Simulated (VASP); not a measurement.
# O (P-1) in VASP: single point with PBE

Aim: the single point of O with PBE.

Everything below comes from runs of VASP 6.6.1. Logs are shortened: lines on timing, memory, paths and dates and some standing lists are left out, and cuts for length are marked.

## 1. The cell of the first run

The typed cell holds 2 atoms: a = 3.054 Å, b = 3.160 Å, c = 2.932 Å, α = 56.11°, β = 54.56°, γ = 58.47°.

## 2. Single point, PBE, collinear spin

The input, INCAR:

```
SYSTEM = O
PREC     = Accurate       ! precision mode
ENCUT    = 600            ! plane-wave cutoff, eV
EDIFF    = 1E-6           ! SCF threshold, eV
ISMEAR   = 0              ! smearing method
SIGMA    = 0.1            ! smearing width, eV
LREAL    = .FALSE.        ! projectors in reciprocal space
LASPH    = .TRUE.         ! aspherical terms in the spheres
NELM     = 200            ! most SCF steps
ALGO     = Normal         ! electronic algorithm
ISIF     = 2              ! what is computed and relaxed
LWAVE    = .FALSE.        ! write WAVECAR
LCHARG   = .TRUE.         ! write CHGCAR
ISPIN    = 2              ! spin polarisation
MAGMOM   = 0 3            ! initial moments
LORBIT   = 11             ! projections on sites
GGA      = PE             ! functional
LELF     = .TRUE.         ! ELF
LVHAR    = .TRUE.       
NBANDS   = 17             ! bands
GGA_COMPAT= .FALSE.
```

The input, KPOINTS:

```
regular mesh
0
G
  3 3 3
  0 0 0
```

The input, POSCAR:

```
O
1.0
    0.1079630893      2.1777520678      2.1380041401
    2.2488147330      0.0266216044      2.2193456250
    2.0629371376      2.0732159574      0.2124991997
O
2
Direct
    0.2500000000      0.2500000000      0.2500000000
    0.0000000000      0.0000000000      0.0000000000
```

Potentials or basis: VASP PAW PBE potentials, release 64 (O).

Command:

```bash
cat potpaw_PBE.64/O/POTCAR > POTCAR
mpirun -np 1 vasp_std > vasp.out
```

OUTCAR:

```text
SYSTEM = O
   PREC = Accurate
   ENCUT = 600
   EDIFF = 1E-6
   ISMEAR = 0
   LREAL = .FALSE.
   LASPH = .TRUE.
   NELM = 200
   ISIF = 2
   ISPIN = 2
   LORBIT = 11
   GGA = PE

 ion  position               nearest neighbor table
   1  0.250  0.250  0.250-   2 1.67   2 1.79   2 1.89   2 1.92
   2  0.000  0.000  0.000-   1 1.67   1 1.79   1 1.89   1 1.92

  LATTYP: Found a triclinic cell.
 ALAT       =     2.9324204933
 B/A-ratio  =     1.0774878172
 C/A-ratio  =     0.9364218522
 COS(alpha) =     0.0138572950
 COS(beta)  =     0.4231166661
 COS(gamma) =     0.5575535605

  Lattice vectors:

 A1 = (   2.0629371376,   2.0732159574,   0.2124991997)
 A2 = (   2.2488147330,   0.0266216044,   2.2193456250)
 A3 = (   1.9549740483,  -0.1045361104,  -1.9255049404)

Analysis of symmetry for initial positions (statically):
=====================================================================
 Subroutine PRICEL returns:
 Original cell was already a primitive cell.

 Routine SETGRP: Setting up the symmetry group for a
 triclinic supercell.

 Subroutine GETGRP returns: Found  2 space group operations
 (whereof  1 operations were pure point group operations)
 out of a pool of  2 trial point group operations.

The static configuration has the point symmetry C_1 .
 The point group associated with its full space group is S_2 .

Analysis of symmetry for dynamics (positions and initial velocities):
=====================================================================
 Subroutine PRICEL returns:
 Original cell was already a primitive cell.

 Routine SETGRP: Setting up the symmetry group for a
 triclinic supercell.

 Subroutine GETGRP returns: Found  2 space group operations
 (whereof  1 operations were pure point group operations)
 out of a pool of  2 trial point group operations.

The dynamic configuration has the point symmetry C_1 .
 The point group associated with its full space group is S_2 .

Analysis of structural, dynamic, and magnetic symmetry:
=====================================================================
 Subroutine PRICEL returns:
 Original cell was already a primitive cell.

 Routine SETGRP: Setting up the symmetry group for a
 triclinic supercell.

 Subroutine GETGRP returns: Found  1 space group operations
 (whereof  1 operations were pure point group operations)
 out of a pool of  2 trial point group operations.

The overall configuration has the point symmetry C_1 .

 Subroutine INISYM returns: Found  1 space group operations
 (whereof  1 operations are pure point group operations),
 and found     1 'primitive' translations

----------------------------------------------------------------------------------------

                                     Primitive cell

  volume of cell :      18.2843

  direct lattice vectors                    reciprocal lattice vectors
     0.107963089  2.177752068  2.138004140    -0.251337554  0.224263665  0.251984788
     2.248814733  0.026621604  2.219345625     0.217114055 -0.239967150  0.233464774
     2.062937138  2.073215957  0.212499200     0.261222644  0.249852240 -0.267688273

  length of vectors
     3.053738987  3.159647356  2.932420493     0.420667435  0.399034518  0.449800426

  position of ions in fractional coordinates (direct lattice)
     0.250000000  0.250000000  0.250000000
     0.000000000  0.000000000  0.000000000

  ion indices of the primitive-cell ions
   primitive index   ion index
                 1           1
                 2           2

----------------------------------------------------------------------------------------

 KPOINTS: regular mesh

Automatic generation of k-mesh.
 Grid dimensions read from file:
 generate k-points for:    3    3    3

 Generating k-lattice:

  Cartesian coordinates                     Fractional coordinates (reciprocal lattice)
    -0.083779185  0.074754555  0.083994929     0.333333333  0.000000000  0.000000000
     0.072371352 -0.079989050  0.077821591    -0.000000000  0.333333333 -0.000000000
     0.087074215  0.083284080 -0.089229424     0.000000000  0.000000000  0.333333333

  Length of vectors
     0.140222478  0.133011506  0.149933475

  Shift w.r.t. Gamma in fractional coordinates (k-lattice)
     0.000000000  0.000000000  0.000000000

 Subroutine IBZKPT returns following result:
 ===========================================

 Found     14 irreducible k-points:

 Following reciprocal coordinates:
            Coordinates               Weight
  0.000000  0.000000  0.000000      1.000000
  0.333333 -0.000000  0.000000      2.000000
  0.000000  0.333333  0.000000      2.000000
  0.333333  0.333333  0.000000      2.000000
 -0.333333  0.333333  0.000000      2.000000
  0.000000 -0.000000  0.333333      2.000000
  0.333333 -0.000000  0.333333      2.000000
 -0.333333 -0.000000  0.333333      2.000000
  0.000000  0.333333  0.333333      2.000000
  0.333333  0.333333  0.333333      2.000000
 -0.333333  0.333333  0.333333      2.000000
  0.000000 -0.333333  0.333333      2.000000
  0.333333 -0.333333  0.333333      2.000000
 -0.333333 -0.333333  0.333333      2.000000
   k-points           NKPTS =     14   k-points in BZ     NKDIM =     14   number of bands    NBANDS=     17
   number of dos      NEDOS =    301   number of ions     NIONS =      2
   total plane-waves  NPLWV =  16128
   dimension x,y,z NGX =    24 NGY =   28 NGZ =   24
   dimension x,y,z NGXF=    48 NGYF=   56 NGZF=   48
   ions per type =               2
   NGX,Y,Z   is equivalent  to a cutoff of  13.07, 14.73, 13.61 a.u.
   NGXF,Y,Z  is equivalent  to a cutoff of  26.13, 29.46, 27.21 a.u.
 SYSTEM =  O
   PREC   = accura    normal or accurate (medium, high low for compatibility)
   ISTART =      0    job   : 0-new  1-cont  2-samecut
   ICHARG =      2    charge: 1-file 2-atom 10-const
   ISPIN  =      2    spin polarized calculation?
   LNONCOLLINEAR =      F non collinear calculations
   LSORBIT =      F    spin-orbit coupling
   LASPH  =      T    aspherical Exc in radial PAW
   ENCUT  =  600.0 eV  44.10 Ry    6.64 a.u.   6.10  6.31  5.86*2*pi/ulx,y,z
   NELM   =    200;   NELMIN=  2; NELMDL= -5     # of ELM steps
   EDIFF  = 0.1E-05   stopping-criterion for ELM
   LREAL  =      F    real-space projection
   EDIFFG = 0.1E-04   stopping-criterion for IOM
   NSW    =      0    number of steps for IOM
   IBRION =     -1    ionic relax: 0-MD 1-quasi-New 2-CG
   NFREE  =      0    steps in history (QN), initial steepest desc. (CG)
   ISIF   =      2    stress and relaxation
   ISYM   =      2    0-nonsym 1-usesym 2-fastsym
   POTIM  = 0.5000    time-step for ionic-motion
   TEBEG  =    0.0;   TEEND  =   0.0 temperature during run
   PSTRESS=    0.0 pullay stress
   NELECT =      12.0000    total number of electrons
   NUPDOWN=      -1.0000    fix difference up-down
   EMIN   =  10.00;   EMAX   =-10.00  energy-range for DOS
   EFERMI =   0.00;   METHOD = LEGACY
   ISMEAR =     0;   SIGMA  =   0.10  broadening in eV -4-tet -1-fermi 0-gaus
   EFERMI_NEDOS =   21; number of points for ismear=-14 and -15
   IALGO  =     38    algorithm
   IMIX   =      4    mixing-type and parameters
     AMIX     =   0.40;   BMIX     =  1.00
     AMIX_MAG =   1.60;   BMIX_MAG =  1.00
  volume/ion in A,a.u.               =       9.14        61.69
  Fermi-wavevector in a.u.,A,eV,Ry     =   1.422687  2.688488 27.538706  2.024038
  Thomas-Fermi vector in A             =   2.543364
   LORBIT       =     11    0 simple, 1 ext, 2 COOP (PROOUT), +10 PAW based schemes
   GGA     = PE    functional components
   LHFCALC =     F    Hartree Fock is set to
   AEXX    =    0.0000 exact exchange contribution
   IVDW    =     0    specifies the selected vdW correction
   LEPSILON=     F    determine dielectric tensor
   LRPA    =     F    only Hartree local field effects (RPA)
 spin polarized calculation
 Gauss-broadening in eV      SIGMA  =   0.10
  energy-cutoff  :      600.00
  volume of cell :       18.28
 maximum number of plane-waves:       617
   NGX = 13   NGY = 13   NGZ = 11

 number of electron      12.0000001 magnetization      -0.0001985

 number of electron      12.0000001 magnetization       0.0000510

 Free energy of the ion-electron system (eV)
  ---------------------------------------------------
  ext. energy  EPLUGINS =         0.00000000
  ---------------------------------------------------
  free energy    TOTEN  =        -6.28413246 eV

  energy without entropy =       -6.28021702  energy(sigma->0) =       -6.28217474

 E-fermi :   2.6019     XC(G=0): -10.7195

 val. band max:        2.5471628546   @ k =   0.0000   0.0000   0.0000
 cond. band min:       2.7078043653   @ k =   0.3333   0.3333   0.3333
 fundamental gap:      0.1606415107
 Fermi energy:         2.6019455395

 spin component 1

 k-point     1 :       0.0000    0.0000    0.0000
  band No.  band energies     occupation
      1     -21.0182      1.00000
      2     -10.7661      1.00000
      3      -3.0584      1.00000
      4      -2.1468      1.00000
      5      -1.5408      1.00000
      6       0.5418      1.00000
[... 9 lines left out ...]
     16      30.4918      0.00000
     17      32.2828      0.00000
[... 242 lines left out ...]
  band No.  band energies     occupation
      1     -17.8206      1.00000
      2     -15.5194      1.00000
      3      -5.7449      1.00000
      4      -4.1293      1.00000
      5      -1.0525      1.00000
      6       2.1359      1.00000
[... 9 lines left out ...]
     16      37.2248      0.00000
     17      38.5544      0.00000
 Fermi energy:         2.6019455395

 spin component 2

 k-point     1 :       0.0000    0.0000    0.0000
  band No.  band energies     occupation
      1     -21.0181      1.00000
      2     -10.7660      1.00000
      3      -3.0584      1.00000
      4      -2.1468      1.00000
      5      -1.5408      1.00000
      6       0.5419      1.00000
[... 9 lines left out ...]
     16      30.4919      0.00000
     17      32.2829      0.00000
[... 243 lines left out ...]
      1     -17.8205      1.00000
      2     -15.5194      1.00000
      3      -5.7448      1.00000
      4      -4.1292      1.00000
      5      -1.0525      1.00000
      6       2.1359      1.00000
[... 9 lines left out ...]
     16      37.2248      0.00000
     17      38.5544      0.00000

------------------------ aborting loop because EDIFF is reached ----------------------------------------

  FORCE on cell =-STRESS in cart. coord.  units (eV):
  Direction    XX          YY          ZZ          XY          YZ          ZX
  --------------------------------------------------------------------------------------
  -------------------------------------------------------------------------------------
  Total        2.5344979      1.8481469      2.4289790     -1.9152827      1.7646396      3.0684841
  in kB      222.0877992    161.9456343    212.8416058   -167.8284806    154.6282272    268.8788553
  external PRESSURE =     198.9583464 kB  Pullay stress =       0.0000000 kB

 VOLUME and BASIS-vectors are now :
 -----------------------------------------------------------------------------
  energy-cutoff  :      600.00
  volume of cell :       18.28
      direct lattice vectors                 reciprocal lattice vectors
     0.107963089  2.177752068  2.138004140    -0.251337554  0.224263665  0.251984788
     2.248814733  0.026621604  2.219345625     0.217114055 -0.239967150  0.233464774
     2.062937138  2.073215957  0.212499200     0.261222644  0.249852240 -0.267688273

 POSITION                                       TOTAL-FORCE (eV/Angst)
 -----------------------------------------------------------------------------------
      1.10493      1.06940      1.14246         2.059687      4.382122     -1.689289
      0.00000      0.00000      0.00000        -2.059687     -4.382122      1.689289
 -----------------------------------------------------------------------------------
    total drift:                                0.000048      0.000078      0.000002

  FREE ENERGIE OF THE ION-ELECTRON SYSTEM (eV)
  ---------------------------------------------------
  free  energy   TOTEN  =        -6.2841324575 eV

  energy  without entropy=       -6.2802170193  energy(sigma->0) =       -6.28217474

 total charge

# of ion       s       p       d       tot
------------------------------------------
    1        1.678   2.979   0.000   4.657
    2        1.678   2.979   0.000   4.657
--------------------------------------------------
tot          3.356   5.957   0.000   9.313

 magnetization (x)

# of ion       s       p       d       tot
------------------------------------------
    1        0.000   0.000   0.000   0.000
    2       -0.000  -0.000   0.000  -0.000
--------------------------------------------------
tot          0.000   0.000   0.000   0.000
```

It took 8.3 s on 1 thread of Intel Xeon Platinum 8488C (Sapphire Rapids), shared host; peak memory 0.14 GiB.

What came out:

```
Free energy                                           : -6.2841 eV
Pressure                                              : 19.9 GPa
Largest force                                         : 5.128 eV/Å
Band gap on the k mesh                                : zero (filled and empty bands overlap)
Net moment                                            : 0.00 μB per cell
Valence electrons inside the program's atomic spheres : O 4.66
```

Forces in eV/Å, atoms in the order of the input:
```
O    2.060  4.382 -1.689
O   -2.060 -4.382  1.689
```

Caveat: the k points lie up to 0.94 Å⁻¹ apart, too coarse for converged energies and pressures of a metal; forces of over 1 eV/Å act on the atoms, so gaps and moduli don't describe the material at rest.

The gap in the log of VASP goes by the Fermi energy; the results here count the filled bands.